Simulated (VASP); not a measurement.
# Ga2O3 (C2/m) in VASP: single point with PBE

Aim: the single point of Ga2O3 with PBE.

Everything below comes from runs of VASP 6.6.1. Logs are shortened: lines on timing, memory, paths and dates and some standing lists are left out, and cuts for length are marked.

### 1 The cell of the first run

The structure is monoclinic, space group C2/m (No. 12). The conventional cell has a = 12.214 Å, b = 3.037 Å, c = 5.798 Å, α = 90.00°, β = 103.83°, γ = 90.00°. Within 2.4 Å of Ga (site symmetry m) lie 4 O at 1.83 to 1.86 Å. Within 2.6 Å of Ga (site symmetry m) lie 6 O at 1.94 to 2.07 Å. Within 2.4 Å of O (site symmetry m) lie 3 Ga at 1.83 to 1.94 Å. O (site symmetry m) has 4 Ga at 1.86 to 2.07 Å within 2.5 Å. O (site symmetry m) has 3 Ga at 1.83 to 1.94 Å within 2.4 Å.

### 2 Single point, PBE

Input file INCAR:

```
ALGO = Normal
EDIFF = 1E-6
ENCUT = 600
GGA = PE
GGA_COMPAT = F
ISIF = 2
ISMEAR = 0
LASPH = T
LCHARG = F
LREAL = F
LWAVE = F
NBANDS = 55
NELM = 120
PREC = Accurate
SIGMA = 0.01
```

Input file KPOINTS:

```
k-points
0
Gamma
  3 3 3
```

Input file POSCAR:

```
Ga2O3
1.0
    6.1070000000     -1.5185500000      0.0000000000
    6.1070000000      1.5185500000      0.0000000000
   -1.3859888959      0.0000000000      5.6300087380
Ga O
4 6
Direct
    0.0905000000      0.0905000000      0.7946000000
    0.9095000000      0.9095000000      0.2054000000
    0.6586600000      0.6586600000      0.3140200000
    0.3413400000      0.3413400000      0.6859800000
    0.1645000000      0.1645000000      0.1098000000
    0.8355000000      0.8355000000      0.8902000000
    0.1733000000      0.1733000000      0.5632000000
    0.8267000000      0.8267000000      0.4368000000
    0.4959000000      0.4959000000      0.2566000000
    0.5041000000      0.5041000000      0.7434000000
```

Potentials or basis: VASP PAW PBE potentials, release 64 (Ga_d, O).

Run with:

```console
$ cat potpaw_PBE.64/Ga_d/POTCAR potpaw_PBE.64/O/POTCAR > POTCAR
$ mpirun -np 1 vasp_std > vasp.out
```

OUTCAR:

```text
EDIFF = 1E-6
   ENCUT = 600
   GGA = PE
   ISIF = 2
   ISMEAR = 0
   LASPH = T
   LREAL = F
   NELM = 120
   PREC = Accurate

 ion  position               nearest neighbor table
   1  0.090  0.090  0.795-  10 1.83  10 1.83   5 1.83   7 1.86
   2  0.910  0.910  0.205-   9 1.83   9 1.83   6 1.83   8 1.86
   3  0.659  0.659  0.314-   9 1.94   5 1.94   5 1.94   8 2.01   7 2.07   7 2.07
   4  0.341  0.341  0.686-  10 1.94   6 1.94   6 1.94   7 2.01   8 2.07   8 2.07
   5  0.164  0.164  0.110-   1 1.83   3 1.94   3 1.94
   6  0.836  0.836  0.890-   2 1.83   4 1.94   4 1.94
   7  0.173  0.173  0.563-   1 1.86   4 2.01   3 2.07   3 2.07
   8  0.827  0.827  0.437-   2 1.86   3 2.01   4 2.07   4 2.07
   9  0.496  0.496  0.257-   2 1.83   2 1.83   3 1.94
  10  0.504  0.504  0.743-   1 1.83   1 1.83   4 1.94

  LATTYP: Found a base centered monoclinic cell.
 ALAT       =    12.2140000000
 B/A-ratio  =     0.2486572785
 C/A-ratio  =     0.4747093499
 COS(beta)  =    -0.2390419096

  Lattice vectors:

 A1 = (   6.1070000000,  -1.5185500000,   0.0000000000)
 A2 = (   6.1070000000,   1.5185500000,   0.0000000000)
 A3 = (  -1.3859888959,   0.0000000000,   5.6300087380)

Analysis of symmetry for initial positions (statically):
=====================================================================
 Subroutine PRICEL returns:
 Original cell was already a primitive cell.

 Routine SETGRP: Setting up the symmetry group for a
 base centered monoclinic supercell.

 Subroutine GETGRP returns: Found  4 space group operations
 (whereof  4 operations were pure point group operations)
 out of a pool of  4 trial point group operations.

The static configuration has the point symmetry C_2h.

Analysis of symmetry for dynamics (positions and initial velocities):
=====================================================================
 Subroutine PRICEL returns:
 Original cell was already a primitive cell.

 Routine SETGRP: Setting up the symmetry group for a
 base centered monoclinic supercell.

 Subroutine GETGRP returns: Found  4 space group operations
 (whereof  4 operations were pure point group operations)
 out of a pool of  4 trial point group operations.

The dynamic configuration has the point symmetry C_2h.

 Subroutine INISYM returns: Found  4 space group operations
 (whereof  4 operations are pure point group operations),
 and found     1 'primitive' translations
[... 102 lines left out ...]
   ISIF   =      2    stress and relaxation
   ISYM   =      2    0-nonsym 1-usesym 2-fastsym
   POTIM  = 0.5000    time-step for ionic-motion
   TEBEG  =    0.0;   TEEND  =   0.0 temperature during run
   PSTRESS=    0.0 pullay stress
   NELECT =      88.0000    total number of electrons
   NUPDOWN=      -1.0000    fix difference up-down
   EMIN   =  10.00;   EMAX   =-10.00  energy-range for DOS
   EFERMI =   0.00;   METHOD = LEGACY
   ISMEAR =     0;   SIGMA  =   0.01  broadening in eV -4-tet -1-fermi 0-gaus
   EFERMI_NEDOS =   21; number of points for ismear=-14 and -15
   IALGO  =     38    algorithm
   IMIX   =      4    mixing-type and parameters
     AMIX     =   0.40;   BMIX     =  1.00
     AMIX_MAG =   1.60;   BMIX_MAG =  1.00
  volume/ion in A,a.u.               =      10.44        70.47
  Fermi-wavevector in a.u.,A,eV,Ry     =   1.546335  2.922150 32.533613  2.391153
  Thomas-Fermi vector in A             =   2.651586
   LORBIT       =      0    0 simple, 1 ext, 2 COOP (PROOUT), +10 PAW based schemes
   GGA     = PE    functional components
   LHFCALC =     F    Hartree Fock is set to
   AEXX    =    0.0000 exact exchange contribution
   IVDW    =     0    specifies the selected vdW correction
   LEPSILON=     F    determine dielectric tensor
   LRPA    =     F    only Hartree local field effects (RPA)
 non-spin polarized calculation
 Gauss-broadening in eV      SIGMA  =   0.01
  energy-cutoff  :      600.00
  volume of cell :      104.42
 maximum number of plane-waves:      3503
 NGX is ok and might be reduce to    50

 number of electron      88.0000002 magnetization

 Free energy of the ion-electron system (eV)
  ---------------------------------------------------
  ext. energy  EPLUGINS =         0.00000000
  ---------------------------------------------------
  free energy    TOTEN  =       -59.41712925 eV

  energy without entropy =      -59.41712925  energy(sigma->0) =      -59.41712925

 E-fermi :   4.0167     XC(G=0): -11.6405

 val. band max:        3.8878631465   @ k =   0.0000   0.0000   0.0000
 cond. band min:       6.3246443847   @ k =   0.0000   0.0000   0.0000
 fundamental gap:      2.4367812381
 Fermi energy:         4.0167408962

 k-point     1 :       0.0000    0.0000    0.0000
  band No.  band energies     occupation
      1     -15.0491      2.00000
      2     -13.8809      2.00000
      3     -13.8476      2.00000
      4     -13.7247      2.00000
      5     -13.2511      2.00000
      6     -13.2347      2.00000
[... 569 lines left out ...]
     54      16.3443      0.00000
     55      16.7323      0.00000

------------------------ aborting loop because EDIFF is reached ----------------------------------------

  FORCE on cell =-STRESS in cart. coord.  units (eV):
  Direction    XX          YY          ZZ          XY          YZ          ZX
  --------------------------------------------------------------------------------------
  -------------------------------------------------------------------------------------
  Total        5.9572552      7.4757939      5.9883811      0.0000000      0.0000000      0.0571973
  in kB       91.4030533    114.7022191     91.8806232      0.0000000      0.0000000      0.8775863
  external PRESSURE =      99.3286319 kB  Pullay stress =       0.0000000 kB

 VOLUME and BASIS-vectors are now :
 -----------------------------------------------------------------------------
  energy-cutoff  :      600.00
  volume of cell :      104.42
      direct lattice vectors                 reciprocal lattice vectors
     6.107000000 -1.518550000  0.000000000     0.081873260 -0.329261467  0.020155462
     6.107000000  1.518550000  0.000000000     0.081873260  0.329261467  0.020155462
    -1.385988896  0.000000000  5.630008738     0.000000000  0.000000000  0.177619618

 POSITION                                       TOTAL-FORCE (eV/Angst)
 -----------------------------------------------------------------------------------
      0.00406      0.00000      4.47360         0.116363      0.000000      0.076769
     10.82395      0.00000      1.15640        -0.116363      0.000000     -0.076769
      7.60965      0.00000      1.76794        -0.034978      0.000000      0.051967
      3.21837      0.00000      3.86207         0.034978      0.000000     -0.051967
      1.85702      0.00000      0.61817         0.211187      0.000000     -0.107742
      8.97099      0.00000      5.01183        -0.211187      0.000000      0.107742
      1.33610      0.00000      3.17082        -0.026404      0.000000     -0.034041
      9.49191      0.00000      2.45919         0.026404      0.000000      0.034041
      5.70128      0.00000      1.44466         0.176801      0.000000      0.053722
      5.12673      0.00000      4.18535        -0.176801      0.000000     -0.053722
 -----------------------------------------------------------------------------------
    total drift:                                0.000000      0.000000      0.000000

  FREE ENERGIE OF THE ION-ELECTRON SYSTEM (eV)
  ---------------------------------------------------
  free  energy   TOTEN  =       -59.4171292478 eV

  energy  without entropy=      -59.4171292478  energy(sigma->0) =      -59.41712925
```

OSZICAR:

```text
N       E                     dE             d eps       ncg     rms          rms(c)
DAV:   1     0.127357541166E+04    0.12736E+04   -0.43857E+04  1336   0.320E+03
DAV:   2     0.219299839625E+03   -0.10543E+04   -0.98533E+03  1116   0.880E+02
DAV:   3    -0.455825671285E+02   -0.26488E+03   -0.25705E+03  1279   0.278E+02
DAV:   4    -0.678680864931E+02   -0.22286E+02   -0.22019E+02  1328   0.856E+01
DAV:   5    -0.687456870795E+02   -0.87760E+00   -0.87590E+00  1468   0.173E+01    0.178E+01
DAV:   6    -0.592690009879E+02    0.94767E+01   -0.30650E+01  2017   0.629E+01    0.484E+00
DAV:   7    -0.594677875510E+02   -0.19879E+00   -0.35500E+00  1248   0.103E+01    0.351E+00
DAV:   8    -0.594561115883E+02    0.11676E-01   -0.57815E-01  1613   0.828E+00    0.143E+00
DAV:   9    -0.594147550181E+02    0.41357E-01   -0.18260E-01  1624   0.583E+00    0.213E-01
DAV:  10    -0.594167450682E+02   -0.19901E-02   -0.22602E-02  1355   0.105E+00    0.170E-01
DAV:  11    -0.594170367287E+02   -0.29166E-03   -0.25733E-03  1432   0.570E-01    0.666E-02
DAV:  12    -0.594171178501E+02   -0.81121E-04   -0.52095E-04  1444   0.381E-01    0.150E-02
DAV:  13    -0.594171285877E+02   -0.10738E-04   -0.10247E-04  1752   0.854E-02    0.745E-03
DAV:  14    -0.594171297105E+02   -0.11228E-05   -0.20477E-05  1259   0.447E-02    0.782E-03
DAV:  15    -0.594171292478E+02    0.46267E-06   -0.70423E-06  1378   0.241E-02
   1 F= -.59417129E+02 E0= -.59417129E+02  d E =-.153473E-75
```

Run time: 5.3 min. Hardware: 1 thread of Intel Xeon 8259CL, shared host; peak memory 0.35 GiB.

What came out:

| Property | Result |
| --- | --- |
| Free energy | -59.4171 eV |
| Pressure | 9.9 GPa |
| Largest force | 0.237 eV/Å |
| Band gap on the k mesh | 2.44 eV |

Forces on the atoms (eV/Å):
```
Ga   0.116  0.000  0.077
Ga  -0.116  0.000 -0.077
Ga  -0.035  0.000  0.052
Ga   0.035  0.000 -0.052
O    0.211  0.000 -0.108
O   -0.211  0.000  0.108
O   -0.026  0.000 -0.034
O    0.026  0.000  0.034
O    0.177  0.000  0.054
O   -0.177  0.000 -0.054
```

Stress tensor (GPa, compression positive):
```
 9.14  0.00  0.09
 0.00 11.47  0.00
 0.09  0.00  9.19
```

Levels at points of the mesh, in eV from the valence-band top:
| k point | band 41 | band 42 | band 43 | band 44 | band 45 | band 46 | band 47 | band 48 |
| --- | --- | --- | --- | --- | --- | --- | --- | --- |
| (0.00, 0.00, 0.00) | -0.64 | -0.45 | -0.26 | 0.00 | 2.44 | 5.74 | 6.77 | 6.80 |

Caveat: the k points lie up to 0.71 Å⁻¹ apart.
